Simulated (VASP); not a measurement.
AlN, 2 atoms in the cell. The cell holds a slab with vacuum, 2 atoms: a = 3.258 Å, b = 3.258 Å, c = 28.000 Å, α = 90.00°, β = 90.00°, γ = 120.00°. 

* Program: VASP 6.6.1
* Task: single point
* Functional: r2SCAN
* Potentials or basis: VASP PAW PBE potentials, release 64 (Al, N)
* Cutoff: 580 eV
* k mesh: 6 × 6 × 1
* Occupations: gaussian, width 0.1 eV
* Spin: no spin polarisation
* Dipole correction: yes
* Further INCAR settings: ALGO = Normal; EDIFF = 1e-06; NBANDS = 11

Potentials or basis: VASP PAW PBE potentials, release 64 (Al, N).

Launch:

```sh
$ cat potpaw_PBE.64/Al/POTCAR potpaw_PBE.64/N/POTCAR > POTCAR
$ cp INCAR.step1 INCAR
$ mpirun -np 1 vasp_std > vasp.out
$ cp INCAR.step2 INCAR
$ mpirun -np 1 vasp_std > vasp.out
```

Hardware: 1 thread of Intel Xeon 8481C, on a shared host.

Question: Estimate the wall time of this run.

Answer: Run time: 3.9 min on 1 thread of Intel Xeon 8481C (shared host), peak memory 0.45 GiB. Counts: k points 7.
